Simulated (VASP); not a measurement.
# GeSe in VASP: settings compared

The runs below take GeSe through single point, with LDA, PBE.

All numbers are computed with VASP 6.6.1; they aren't measurements. Logs are shortened: lines on timing, memory, paths and dates and some standing lists are left out, and cuts for length are marked.

**1. The cell of the first run**

The cell holds a slab with vacuum, 16 atoms: a = 3.830 Å, b = 4.380 Å, c = 34.969 Å, α = 90.00°, β = 90.00°, γ = 90.00°.

**2. Single point, LDA**

The input, INCAR:

```
PREC = Accurate ; ENCUT = 520
EDIFF = 1E-6 ; ISMEAR = 0
SIGMA = 0.01 ; LREAL = Auto
LASPH = True ; NELM = 100
ALGO = Normal ; ISIF = 2
LWAVE = False ; LCHARG = False
LDIPOL = True ; IDIPOL = 3
DIPOL = 0.5 0.5 0.500 ; GGA = CA
NBANDS = 94 ; LUSENCCL = False
```

The input, KPOINTS:

```
regular mesh
0
Gamma
  10 10 1
```

The input, POSCAR:

```
GeSe
1.0
    3.8300000000      0.0000000000      0.0000000000
    0.0000000000      4.3800000000      0.0000000000
    0.0000000000      0.0000000000     34.9688200000
Ge Se
8 8
Direct
    0.7500000000      0.8940000000      0.2287752346
    0.2500000000      0.3940000000      0.3083838688
    0.7500000000      0.6060000000      0.3830555335
    0.2500000000      0.1060000000      0.4626641677
    0.7500000000      0.8940000000      0.5373358323
    0.2500000000      0.3940000000      0.6169444665
    0.7500000000      0.6060000000      0.6916161312
    0.2500000000      0.1060000000      0.7712247654
    0.2500000000      0.5030000000      0.2371063708
    0.7500000000      0.0030000000      0.3000527327
    0.2500000000      0.9970000000      0.3913866696
    0.7500000000      0.4970000000      0.4543330315
    0.2500000000      0.5030000000      0.5456669685
    0.7500000000      0.0030000000      0.6086133304
    0.2500000000      0.9970000000      0.6999472673
    0.7500000000      0.4970000000      0.7628936292
```

Potentials or basis: VASP PAW LDA potentials, release 64 (Ge_d, Se).

Launch:

```
cat potpaw_LDA.64/Ge_d/POTCAR potpaw_LDA.64/Se/POTCAR > POTCAR
mpirun -np 1 vasp_std > vasp.out
```

OUTCAR:

```text
PREC = Accurate
   ENCUT = 520
   EDIFF = 1E-6
   ISMEAR = 0
   LREAL = Auto
   LASPH = True
   NELM = 100
   ISIF = 2
   GGA = CA

 ion  position               nearest neighbor table
   1  0.750  0.894  0.229-  10 2.54   9 2.59   9 2.59
   2  0.250  0.394  0.308-   9 2.54  10 2.59  10 2.59
   3  0.750  0.606  0.383-  12 2.54  11 2.59  11 2.59
   4  0.250  0.106  0.463-  11 2.54  12 2.59  12 2.59
   5  0.750  0.894  0.537-  14 2.54  13 2.59  13 2.59
   6  0.250  0.394  0.617-  13 2.54  14 2.59  14 2.59
[... 8 lines left out ...]
  15  0.250  0.997  0.700-   8 2.54   7 2.59   7 2.59
  16  0.750  0.497  0.763-   7 2.54   8 2.59   8 2.59

  LATTYP: Found a simple orthorhombic cell.
 ALAT       =     3.8300000000
 B/A-ratio  =     1.1436031332
 C/A-ratio  =     9.1302402089

  Lattice vectors:

 A1 = (   3.8300000000,   0.0000000000,   0.0000000000)
 A2 = (   0.0000000000,   4.3800000000,   0.0000000000)
 A3 = (   0.0000000000,   0.0000000000,  34.9688200000)

Analysis of symmetry for initial positions (statically):
=====================================================================
 Subroutine PRICEL returns:
 Original cell was already a primitive cell.

 Routine SETGRP: Setting up the symmetry group for a
 simple orthorhombic supercell.

 Subroutine GETGRP returns: Found  4 space group operations
 (whereof  2 operations were pure point group operations)
 out of a pool of  8 trial point group operations.

The static configuration has the point symmetry S_2 .
 The point group associated with its full space group is C_2h.

Analysis of symmetry for dynamics (positions and initial velocities):
=====================================================================
 Subroutine PRICEL returns:
 Original cell was already a primitive cell.

 Routine SETGRP: Setting up the symmetry group for a
 simple orthorhombic supercell.

 Subroutine GETGRP returns: Found  4 space group operations
 (whereof  2 operations were pure point group operations)
 out of a pool of  8 trial point group operations.

The dynamic configuration has the point symmetry S_2 .
 The point group associated with its full space group is C_2h.

 Subroutine INISYM returns: Found  4 space group operations
 (whereof  2 operations are pure point group operations),
 and found     1 'primitive' translations

----------------------------------------------------------------------------------------

                                     Primitive cell

  volume of cell :     586.6159

[... 130 lines left out ...]
   EFERMI =   0.00;   METHOD = LEGACY
   ISMEAR =     0;   SIGMA  =   0.01  broadening in eV -4-tet -1-fermi 0-gaus
   EFERMI_NEDOS =   21; number of points for ismear=-14 and -15
   IALGO  =     38    algorithm
   IMIX   =      4    mixing-type and parameters
     AMIX     =   0.40;   BMIX     =  1.00
     AMIX_MAG =   1.60;   BMIX_MAG =  1.00
  volume/ion in A,a.u.               =      36.66       247.42
  Fermi-wavevector in a.u.,A,eV,Ry     =   1.061688  2.006299 15.336231  1.127181
  Thomas-Fermi vector in A             =   2.197113
   LORBIT       =      0    0 simple, 1 ext, 2 COOP (PROOUT), +10 PAW based schemes
   GGA     = CA    functional components
   LHFCALC =     F    Hartree Fock is set to
   AEXX    =    0.0000 exact exchange contribution
   IVDW    =     0    specifies the selected vdW correction
   LEPSILON=     F    determine dielectric tensor
   LRPA    =     F    only Hartree local field effects (RPA)
 non-spin polarized calculation
 Gauss-broadening in eV      SIGMA  =   0.01
  energy-cutoff  :      520.00
  volume of cell :      586.62
 maximum number of plane-waves:     15850
   NGX = 15   NGY = 17   NGZ =131

 dipolmoment           0.000000      0.000000     -0.000000 electrons x Angstroem

 number of electron     159.9999984 magnetization

 dipolmoment           0.000000      0.000000      0.000000 electrons x Angstroem

 Free energy of the ion-electron system (eV)
  ---------------------------------------------------
  ext. energy  EPLUGINS =         0.00000000
  ---------------------------------------------------
  free energy    TOTEN  =       -77.67869720 eV

  energy without entropy =      -77.67869720  energy(sigma->0) =      -77.67869720

 E-fermi :   0.8551     XC(G=0):  -6.7095

 val. band max:        0.7941521314   @ k =   0.0000   0.4000   0.0000
 cond. band min:       1.6140834740   @ k =   0.0000   0.0000   0.0000
 fundamental gap:      0.8199313427
 Fermi energy:         0.8551185641

 k-point     1 :       0.0000    0.0000    0.0000
  band No.  band energies     occupation
      1     -23.8005      2.00000
      2     -23.7984      2.00000
      3     -23.7983      2.00000
      4     -23.7964      2.00000
      5     -23.7938      2.00000
      6     -23.7937      2.00000
[... 2269 lines left out ...]
     91       4.5372      0.00000
     92       4.5372      0.00000

 [... further k-points ...]

 [bands above 92 left out]

------------------------ aborting loop because EDIFF is reached ----------------------------------------

 vacuum level on the upper side and lower side of the slab       (xc-potential included)        -0.124        -0.124

  FORCE on cell =-STRESS in cart. coord.  units (eV):
  Direction    XX          YY          ZZ          XY          YZ          ZX
  --------------------------------------------------------------------------------------
  -------------------------------------------------------------------------------------
  Total       -4.0369159     -5.0070301     -3.0074401      0.0000000     -0.1276443      0.0000000
  in kB      -11.0257064    -13.6753020     -8.2139812      0.0000000     -0.3486248      0.0000000
  external PRESSURE =     -10.9716632 kB  Pullay stress =       0.0000000 kB

 VOLUME and BASIS-vectors are now :
 -----------------------------------------------------------------------------
  energy-cutoff  :      520.00
  volume of cell :      586.62
      direct lattice vectors                 reciprocal lattice vectors
     3.830000000  0.000000000  0.000000000     0.261096606  0.000000000  0.000000000
     0.000000000  4.380000000  0.000000000     0.000000000  0.228310502  0.000000000
     0.000000000  0.000000000 34.968820000     0.000000000  0.000000000  0.028596904

 POSITION                                       TOTAL-FORCE (eV/Angst)
 -----------------------------------------------------------------------------------
      2.87250      3.91572      8.00000         0.000000     -0.032550      0.315577
      0.95750      1.72572     10.78382         0.000000     -0.064198      0.001914
      2.87250      2.65428     13.39500         0.000000      0.091842     -0.062984
      0.95750      0.46428     16.17882         0.000000      0.089772      0.058742
      2.87250      3.91572     18.79000         0.000000     -0.089772     -0.058742
      0.95750      1.72572     21.57382         0.000000     -0.091842      0.062984
[... 8 lines left out ...]
      0.95750      4.36686     24.47633         0.000000     -0.030086     -0.021298
      2.87250      2.17686     26.67749         0.000000     -0.061366      0.123060
 -----------------------------------------------------------------------------------
    total drift:                                0.000000      0.000000      0.000000

  FREE ENERGIE OF THE ION-ELECTRON SYSTEM (eV)
  ---------------------------------------------------
  free  energy   TOTEN  =       -77.6786971992 eV

  energy  without entropy=      -77.6786971992  energy(sigma->0) =      -77.67869720

 vacuum level on the upper side and lower side of the slab         5.554         5.554
```

It took 5.2 min on 1 × NVIDIA H100 80GB with 1 thread of AMD EPYC 7R13 (Zen 3), shared host; peak memory 2.2 GiB.

What came out:

| Property | Result |
| --- | --- |
| Free energy | -77.6787 eV |
| Largest force | 0.317 eV/Å |
| Band gap on the k mesh | 0.82 eV (least direct gap 0.84 eV) |

Forces on the atoms (eV/Å):
```
Ge   0.000 -0.033  0.316
Ge   0.000 -0.064  0.002
Ge   0.000  0.092 -0.063
Ge   0.000  0.090  0.059
Ge   0.000 -0.090 -0.059
Ge   0.000 -0.092  0.063
Ge   0.000  0.064 -0.002
Ge   0.000  0.033 -0.316
Se   0.000  0.061 -0.123
Se   0.000  0.030  0.021
Se   0.000 -0.089 -0.155
Se   0.000 -0.077  0.152
Se   0.000  0.077 -0.152
Se   0.000  0.089  0.155
Se   0.000 -0.030 -0.021
Se   0.000 -0.061  0.123
```

Levels at points of the mesh, in eV from the valence-band top:
| k point | band 78 | band 79 | band 80 | band 81 | band 82 | band 83 |
| --- | --- | --- | --- | --- | --- | --- |
| (0.00, 0.00, 0.00) | -0.35 | -0.09 | -0.02 | 0.82 | 1.53 | 2.35 |
| (0.50, 0.00, 0.00) | -1.32 | -1.27 | -1.27 | 1.26 | 1.26 | 1.32 |
| (0.00, 0.50, 0.00) | -0.40 | -0.38 | -0.35 | 1.33 | 1.35 | 1.39 |
| (0.50, 0.50, 0.00) | -1.41 | -1.36 | -1.36 | 2.68 | 2.68 | 2.76 |

**3. Single point, PBE**

The input, INCAR:

```
  PREC = Accurate
  ENCUT = 520
  EDIFF = 1E-7
  ISMEAR = 0
  SIGMA = 0.01
  LREAL = Auto
  LASPH = T
  NELM = 100
  ALGO = Normal
  ISIF = 2
  LWAVE = F
  LCHARG = F
  LDIPOL = T
  IDIPOL = 3
  DIPOL = 0.5 0.5 0.500
  GGA = PE
  NBANDS = 94
  LUSENCCL = F
```

The input, KPOINTS:

```
Automatic mesh
0
Gamma
  10 10 1
```

POSCAR is that of step 2.

Potentials or basis: VASP PAW PBE potentials, release 64 (Ge_d, Se).

Launch:

```
cat potpaw_PBE.64/Ge_d/POTCAR potpaw_PBE.64/Se/POTCAR > POTCAR
mpirun -np 1 vasp_std > vasp.out
```

OUTCAR:

```text
PREC = Accurate
   ENCUT = 520
   EDIFF = 1E-7
   ISMEAR = 0
   LREAL = Auto
   LASPH = T
   NELM = 100
   ISIF = 2
   GGA = PE

 ion  position               nearest neighbor table
   1  0.750  0.894  0.229-  10 2.54   9 2.59   9 2.59
   2  0.250  0.394  0.308-   9 2.54  10 2.59  10 2.59
   3  0.750  0.606  0.383-  12 2.54  11 2.59  11 2.59
   4  0.250  0.106  0.463-  11 2.54  12 2.59  12 2.59
   5  0.750  0.894  0.537-  14 2.54  13 2.59  13 2.59
   6  0.250  0.394  0.617-  13 2.54  14 2.59  14 2.59
[... 8 lines left out ...]
  15  0.250  0.997  0.700-   8 2.54   7 2.59   7 2.59
  16  0.750  0.497  0.763-   7 2.54   8 2.59   8 2.59

  LATTYP: Found a simple orthorhombic cell.
 ALAT       =     3.8300000000
 B/A-ratio  =     1.1436031332
 C/A-ratio  =     9.1302402089

  Lattice vectors:

 A1 = (   3.8300000000,   0.0000000000,   0.0000000000)
 A2 = (   0.0000000000,   4.3800000000,   0.0000000000)
 A3 = (   0.0000000000,   0.0000000000,  34.9688200000)

Analysis of symmetry for initial positions (statically):
[... 220 lines left out ...]
      5     -23.5326      2.00000
      6     -23.5325      2.00000
[... 2269 lines left out ...]
     91       4.7755      0.00000
     92       4.7755      0.00000

 [... further k-points ...]

 [bands above 92 left out]

------------------------ aborting loop because EDIFF is reached ----------------------------------------

 vacuum level on the upper side and lower side of the slab       (xc-potential included)        -0.065        -0.065

  FORCE on cell =-STRESS in cart. coord.  units (eV):
  Direction    XX          YY          ZZ          XY          YZ          ZX
  --------------------------------------------------------------------------------------
  -------------------------------------------------------------------------------------
  Total        6.7227271      5.7950129      6.7118830      0.0000000     -0.1763585      0.0000000
  in kB       18.3612482     15.8274565     18.3316307      0.0000000     -0.4816738      0.0000000
  external PRESSURE =      17.5067785 kB  Pullay stress =       0.0000000 kB

 VOLUME and BASIS-vectors are now :
 -----------------------------------------------------------------------------
  energy-cutoff  :      520.00
  volume of cell :      586.62
      direct lattice vectors                 reciprocal lattice vectors
     3.830000000  0.000000000  0.000000000     0.261096606  0.000000000  0.000000000
     0.000000000  4.380000000  0.000000000     0.000000000  0.228310502  0.000000000
     0.000000000  0.000000000 34.968820000     0.000000000  0.000000000  0.028596904

 POSITION                                       TOTAL-FORCE (eV/Angst)
 -----------------------------------------------------------------------------------
      2.87250      3.91572      8.00000        -0.000000      0.089516     -0.046301
      0.95750      1.72572     10.78382        -0.000000      0.056102      0.151639
      2.87250      2.65428     13.39500         0.000000     -0.028443     -0.216092
      0.95750      0.46428     16.17882        -0.000000     -0.029675      0.211630
      2.87250      3.91572     18.79000        -0.000000      0.029675     -0.211630
      0.95750      1.72572     21.57382        -0.000000      0.028443      0.216092
[... 8 lines left out ...]
      0.95750      4.36686     24.47633        -0.000000      0.073046     -0.117164
      2.87250      2.17686     26.67749        -0.000000      0.061400      0.389517
 -----------------------------------------------------------------------------------
    total drift:                                0.000000      0.000000      0.000000

  FREE ENERGIE OF THE ION-ELECTRON SYSTEM (eV)
  ---------------------------------------------------
  free  energy   TOTEN  =       -67.3976152260 eV

  energy  without entropy=      -67.3976152260  energy(sigma->0) =      -67.39761523

 vacuum level on the upper side and lower side of the slab         5.519         5.519
```

Run time: 12 min. Hardware: 1 × NVIDIA H100 80GB with 1 thread of AMD EPYC 7R13 (Zen 3), shared host; peak memory 2.3 GiB.

Results:

- Free energy: -67.3976 eV
- Largest force: 0.394 eV/Å
- Band gap on the k mesh: 0.88 eV (least direct gap 0.89 eV)

Forces on the atoms (eV/Å):
```
Ge   0.000  0.090 -0.046
Ge   0.000  0.056  0.152
Ge   0.000 -0.028 -0.216
Ge   0.000 -0.030  0.212
Ge   0.000  0.030 -0.212
Ge   0.000  0.028  0.216
Ge   0.000 -0.056 -0.152
Ge   0.000 -0.090  0.046
Se   0.000 -0.061 -0.390
Se   0.000 -0.073  0.117
Se   0.000  0.015 -0.258
Se   0.000  0.026  0.256
Se   0.000 -0.026 -0.256
Se   0.000 -0.015  0.258
Se   0.000  0.073 -0.117
Se   0.000  0.061  0.390
```

Levels at points of the mesh, in eV from the valence-band top:
| k point | band 77 | band 78 | band 79 | band 80 | band 81 | band 82 | band 83 | band 84 |
| --- | --- | --- | --- | --- | --- | --- | --- | --- |
| (0.00, 0.00, 0.00) | -0.63 | -0.35 | -0.09 | -0.01 | 0.88 | 1.58 | 2.40 | 2.54 |
| (0.50, 0.00, 0.00) | -1.31 | -1.31 | -1.25 | -1.25 | 1.33 | 1.33 | 1.40 | 1.40 |
| (0.00, 0.50, 0.00) | -0.49 | -0.37 | -0.35 | -0.32 | 1.40 | 1.42 | 1.45 | 1.86 |
| (0.50, 0.50, 0.00) | -1.41 | -1.41 | -1.36 | -1.36 | 2.74 | 2.74 | 2.82 | 2.82 |
